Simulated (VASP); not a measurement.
Wanted: the native input for a VASP 6.6.1 run.

| Quantity | Value |
| --- | --- |
| Task | single point |
| Functional | r2SCAN |
| Potentials or basis | VASP PAW PBE potentials, release 64 (Se, In_d) |
| Cutoff | 440 eV |
| k mesh | 12 × 12 × 1 |
| Occupations | gaussian, width 0.03 eV |
| Spin | no spin polarisation |
| Dipole correction | yes |
| Further INCAR settings | ALGO = Normal; EDIFF = 1e-06; NBANDS = 27 |

InSe, a sheet with vacuum:

```
CELL_PARAMETERS angstrom
4.03585 0.00000 0.00000
-2.01792 3.49515 0.00000
0.00000 0.00000 34.52000
ATOMIC_POSITIONS crystal
Se 0.66667 0.33333 0.20332
Se 0.66667 0.33333 0.35751
In 0.33333 0.66667 0.23991
In 0.33333 0.66667 0.32092
```

One way to write it, as run:

POSCAR

```
InSe
1.0
    4.0358489755      0.0000000000      0.0000000000
   -2.0179244877      3.4951477386      0.0000000000
    0.0000000000      0.0000000000     34.5200000026
Se In
2 2
Direct
    0.6666666667      0.3333333333      0.2033206592
    0.6666666667      0.3333333333      0.3575136398
    0.3333333333      0.6666666667      0.2399129917
    0.3333333333      0.6666666667      0.3209213072
```

INCAR.step1

```
SYSTEM = InSe
ALGO     = Normal         ! electronic algorithm
DIPOL    = 0.5 0.5 0.280
EDIFF    = 1E-5           ! SCF threshold, eV
ENCUT    = 440            ! plane-wave cutoff, eV
GGA      = PE             ! functional
GGA_COMPAT= .FALSE.      
IDIPOL   = 3            
ISMEAR   = 0              ! smearing method
LASPH    = .TRUE.         ! aspherical terms in the spheres
LCHARG   = .FALSE.        ! write CHGCAR
LDIPOL   = .TRUE.       
LREAL    = .FALSE.        ! projectors in reciprocal space
LWAVE    = .TRUE.         ! write WAVECAR
NBANDS   = 27             ! bands
NELM     = 120            ! most SCF steps
NELMDL   = -8           
PREC     = Accurate       ! precision mode
SIGMA    = 0.03           ! smearing width, eV
```

INCAR.step2

```
SYSTEM = InSe
ALGO     = Normal         ! electronic algorithm
DIPOL    = 0.5 0.5 0.280
EDIFF    = 1E-6           ! SCF threshold, eV
ENCUT    = 440            ! plane-wave cutoff, eV
GGA_COMPAT= .FALSE.      
IDIPOL   = 3            
ISIF     = 2              ! what is computed and relaxed
ISMEAR   = 0              ! smearing method
ISTART   = 1            
LASPH    = .TRUE.         ! aspherical terms in the spheres
LCHARG   = .FALSE.        ! write CHGCAR
LDIPOL   = .TRUE.       
LMIXTAU  = .TRUE.       
LREAL    = .FALSE.        ! projectors in reciprocal space
LWAVE    = .FALSE.        ! write WAVECAR
METAGGA  = R2SCAN         ! meta-GGA
NBANDS   = 27             ! bands
NELM     = 120            ! most SCF steps
PREC     = Accurate       ! precision mode
SIGMA    = 0.03           ! smearing width, eV
```

KPOINTS

```
k-points
0
G
  12 12 1
  0 0 0
```

Potentials or basis: VASP PAW PBE potentials, release 64 (Se, In_d).

The run is started by

```console
$ cat potpaw_PBE.64/Se/POTCAR potpaw_PBE.64/In_d/POTCAR > POTCAR
$ cp INCAR.step1 INCAR
$ mpirun -np 1 vasp_std > vasp.out
$ cp INCAR.step2 INCAR
$ mpirun -np 1 vasp_std > vasp.out
```

Results of the run:

| Quantity | Value |
| --- | --- |
| Largest force | 0.016 eV/Å |
| Band gap on the k mesh | 1.94 eV (least direct gap 2.00 eV) |

Caveat: the PAW data sets were made with another functional, which shifts forces and pressure a little; spin-orbit coupling is left out, which moves the levels of the heavy elements.

It took 38 min on 1 thread of Oxide Virtual Turin-like Processor (shared host), peak memory 0.55 GiB.
